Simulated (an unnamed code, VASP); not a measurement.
## One calculation of K2H, two programs

```xyz
3
Lattice="-1.8597 1.8597 7.4617 1.8597 -1.8597 7.4617 1.8597 1.8597 -7.4617" Properties=species:S:1:pos:R:3 pbc="T T T"
K     0.0000    0.0000    9.1793
K     0.0000    0.0000    5.7442
H     0.0000    0.0000    0.0000
```

Alike in both runs: functional PBE; k mesh 6 × 6 × 6; occupations gaussian, width 0.1 eV; no spin polarisation.

The unnamed code relaxed the structure, and its values are those at the end. VASP's run is a single point on that final structure, the one shown.

```csv
,VASP,unnamed code
version,VASP 6.6.1,unnamed code
potentials or method,"VASP PAW PBE potentials, release 64 (K_sv, H)","scalar-relativistic, plane waves, PAW"
plane-wave cutoff (eV),520,420
valence electrons in the cell,19,19
```

|  | VASP | unnamed code | unnamed code less VASP |
| --- | --- | --- | --- |
| gap on the k mesh at the Fermi level (eV) | none | none | - |
| pressure (GPa) | 0.0 | 0.0 | +0.02 |

A gap of «none» marks a metal or a gap that the smearing closes. With one functional, cell and mesh, what is left measures potentials, basis and numerics.

The k mesh is coarse, so the values compare programs but aren't converged.

Cost of the runs:

- unnamed code: 70 s of wall time on 1 thread of an Arm Neoverse V2, started by `dft run input.yaml --threads 1 --pin off --max-ram 2560MiB --backend cpu --events-out ev --progress --plain --runs-dir out`.

Each run was timed once on a host shared with other jobs, which can slow it. The unnamed code's time covers its whole relaxation, of 28 steps. The unnamed code was a development build. These times show the scale of the cost.
